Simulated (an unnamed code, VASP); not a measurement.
Two plane-wave programs on PtS2

```
CELL_PARAMETERS angstrom
3.54320 0.00000 0.00000
-1.77160 3.06850 0.00000
0.00000 0.00000 5.03880
ATOMIC_POSITIONS crystal
Pt 0.00000 0.00000 0.00000
S 0.33333 0.66667 0.27977
S 0.66667 0.33333 0.75000
```

Alike in both runs: task single point; functional PBE; k mesh 12 × 12 × 8; occupations gaussian, width 0.05 eV; no spin polarisation.

```csv
,VASP,unnamed code
version,VASP 6.6.1,unnamed code
potentials or method,"VASP PAW PBE potentials, release 64 (Pt, S)","scalar-relativistic, plane waves, PAW"
plane-wave cutoff (eV),520,420
valence electrons in the cell,22,30
```

```tsv
	VASP	unnamed code	unnamed code less VASP
gap on the k mesh at the Fermi level (eV)	0.11	0.11	-0.003
least direct gap on the mesh (eV)	0.69	0.68	-0.008
pressure (GPa)	-2.6	-2.2	+0.39
traceless stress, the component that is largest in VASP (GPa)	-3.32	-3.42	-0.104
rms of the force components (eV/Å)	0.710	0.697	-0.0127
```

Atom by atom the forces differ by 0.017 eV/Å (rms over components). VASP's potentials hold 22 valence electrons a cell and the unnamed code's 30, so a difference there can come from the potentials and not from the codes.

Neither program's run includes spin-orbit coupling.

Run times:

|  | VASP | unnamed code |
| --- | --- | --- |
| wall time | not given | 8.4 s |
| run on | 1 core | 1 thread |
| processor | AMD EPYC 9R45 (Zen 5) | AMD EPYC 7R43 (Zen 3) |
| launch command | `mpirun -np 1 vasp_std > vasp.out` | `dft run input.yaml --threads 1 --pin off --max-ram 2560MiB --backend cpu --events-out ev --progress --plain --runs-dir out` |

Each run was timed once on a host shared with other jobs, which can slow it. A run may also have computed things that aren't shown. The unnamed code was a development build.
